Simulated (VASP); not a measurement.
Input of a VASP 6.6.1 run:

Contents of INCAR:

```
SYSTEM = CuB16P16
ALGO     = Normal         ! electronic algorithm
EDIFF    = 1E-6           ! SCF threshold, eV
ENCUT    = 520            ! plane-wave cutoff, eV
GGA      = PE             ! functional
GGA_COMPAT= .False.      
ISIF     = 2              ! what is computed and relaxed
ISMEAR   = -1             ! smearing method
LASPH    = .True.         ! aspherical terms in the spheres
LCHARG   = .False.        ! write CHGCAR
LREAL    = Auto         
LWAVE    = .False.        ! write WAVECAR
NBANDS   = 92             ! bands
NELECT   = 138.0        
NELM     = 120            ! most SCF steps
PREC     = Accurate       ! precision mode
SIGMA    = 0.01           ! smearing width, eV
```

The input KPOINTS:

```
Automatic mesh
0
Gamma
  1 1 1
  0.25 0.25 0.25
```

POSCAR

```
CuB16P16
1.0
   -4.5480984000      4.5480984000     -4.5480984000
    4.5480984000      4.5480984000      4.5480984000
    4.5480984000     -4.5480984000     -4.5480984000
B P Cu
16 16 1
Direct
   -0.0006415868     -0.0011681805     -0.0035161948
   -0.0117463378      0.2381198481      0.7342871034
    0.0002343837      0.4992622851      0.4969217465
    0.0113779420      0.7496695762      0.2458324121
    0.2503349532     -0.0010995804      0.7453717360
    0.2488100301      0.2482517749      0.4955385310
    0.2344235780      0.4904254050      0.2471214123
    0.2450451600      0.7502057343     -0.0084147256
    0.4998032804      0.0044825327      0.5012852185
    0.4997963545      0.2497001824      0.2459339930
    0.4998518722      0.4909858591     -0.0178266811
    0.4997939359      0.7497120115      0.7609065802
    0.7545442508      0.0049398667      0.2463325112
    0.7492706182      0.2483603917     -0.0051614978
    0.7507886153      0.4992433761      0.7465248553
    0.7652000229      0.7557977418      0.5124736307
    0.0043509393      0.0018181225      0.7504478135
   -0.0000024186      0.2499075218      0.4940893539
   -0.0047426415      0.4972619986      0.2458965048
   -0.0004036852      0.7497120115     -0.0061181614
    0.2516530865      0.0017250067      0.4978888539
    0.2467076130      0.2452098442      0.2460287579
    0.2242530637      0.4891183753     -0.0302976075
    0.2472188157      0.7498243662      0.7463643487
    0.4997927266     -0.0018493443      0.2460200729
    0.4998061388      0.2453646342     -0.0070090832
    0.4997997625      0.4967659671      0.7424931703
    0.4998002022      0.7656942954      0.5261802383
    0.7523700455      0.0023927583     -0.0010609929
    0.7479561128      0.2498821266      0.7460444347
    0.7528912523      0.4982944081      0.4991166198
    0.7753706472      0.7646407782      0.2452428250
    0.4998103163      0.6241952681      0.2498439787
```

Potentials or basis: VASP PAW PBE potentials, release 64 (B, P, Cu).

The run is started by

```bash
$ cat potpaw_PBE.64/B/POTCAR potpaw_PBE.64/P/POTCAR potpaw_PBE.64/Cu/POTCAR > POTCAR
$ mpirun -np 1 vasp_std > vasp.out
```

Task: Estimate the largest force.

Result: 0.910 eV/Å.

Forces on the atoms (eV/Å):
```
B    0.032 -0.002  0.004
B    0.012 -0.009  0.032
B    0.032  0.005 -0.002
B    0.013  0.030 -0.009
B    0.020  0.007  0.002
B    0.028  0.001  0.006
B    0.037 -0.058  0.067
B    0.028  0.015  0.018
B    0.014  0.031  0.030
B   -0.009 -0.031 -0.032
B   -0.045  0.040  0.043
B   -0.017  0.058  0.058
B    0.029  0.018  0.014
B    0.020  0.002  0.008
B    0.029  0.006  0.001
B    0.039  0.068 -0.060
P    0.038  0.022 -0.010
P    0.022  0.008  0.013
P    0.038 -0.012  0.021
P    0.022  0.014  0.009
P    0.028  0.017  0.005
P    0.021 -0.014 -0.002
P    0.048  0.001  0.109
P    0.016  0.023  0.009
P   -0.023 -0.078 -0.079
P    0.007 -0.001 -0.002
P    0.013  0.034  0.034
P    0.057  0.124  0.124
P    0.017  0.010  0.023
P    0.028  0.005  0.016
P    0.021 -0.002 -0.015
P    0.050  0.110  0.002
Cu  -0.665 -0.441 -0.439
```

Caveat: the k points lie up to 0.98 Å⁻¹ apart, too coarse for converged energies, forces and pressures; the cell carries a net charge on a neutralising background, which shifts energy and pressure.

Cost: the PBE single point behind this (33 atoms in its input) needed 2 min of wall time on one MPI rank of Intel Xeon 8481C. The host was shared, so the time is rough.
